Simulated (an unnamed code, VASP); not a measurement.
SiO2: VASP beside the unnamed code

```xyz
6
Lattice="4.2549 0.0000 0.0000 0.0000 4.2549 0.0000 0.0000 0.0000 2.5336" Properties=species:S:1:pos:R:3 pbc="T T T"
Si    2.1275    2.1275    1.2668
Si    0.0000    0.0000    0.0000
O     2.9547    2.9547    0.0000
O     0.8273    3.4276    1.2668
O     1.3002    1.3002    0.0000
O     3.4276    0.8273    1.2668
```

Alike in both runs: task single point; functional LDA; k mesh 6 × 6 × 8; occupations gaussian, width 0.05 eV; no spin polarisation.

```csv
,VASP,unnamed code
version,VASP 6.6.1,unnamed code
potentials or method,"VASP PAW LDA potentials, release 64 (Si, O_h), cutoff 910 eV","scalar-relativistic, plane waves, PAW"
valence electrons in the cell,32,32
```

The unnamed code gave:

- gap on the k mesh at the Fermi level (eV): 6.02
- least direct gap on the mesh (eV): 6.02
- rms of the force components (eV/Å): 0.196

Which values does VASP return?

gap on the k mesh at the Fermi level (eV): 6.03; least direct gap on the mesh (eV): 6.03; rms of the force components (eV/Å): 0.179.

LDA's correlation is that of Perdew and Zunger in VASP and of Perdew and Wang (1992) in the unnamed code. Atom by atom the forces differ by 0.017 eV/Å (rms over components).

Noted on VASP's run: the cutoff is short for stress, so the pressure is rough.

Cost of the runs:

|  | VASP | unnamed code |
| --- | --- | --- |
| wall time | not given | 3.7 s |
| run on | 1 core | 2 threads |
| processor | Intel Xeon Platinum 8488C (Sapphire Rapids) | Arm Neoverse N1 |
| launch command | `mpirun -np 1 vasp_std > vasp.out` | `dft run input.yaml --threads 2 --pin off --max-ram 4096MiB --backend cpu --events-out ev --progress --plain --runs-dir out` |

Each time is that of a single run on a shared host, so it is rough. A run may also have computed things that aren't shown. The unnamed code was a development build.
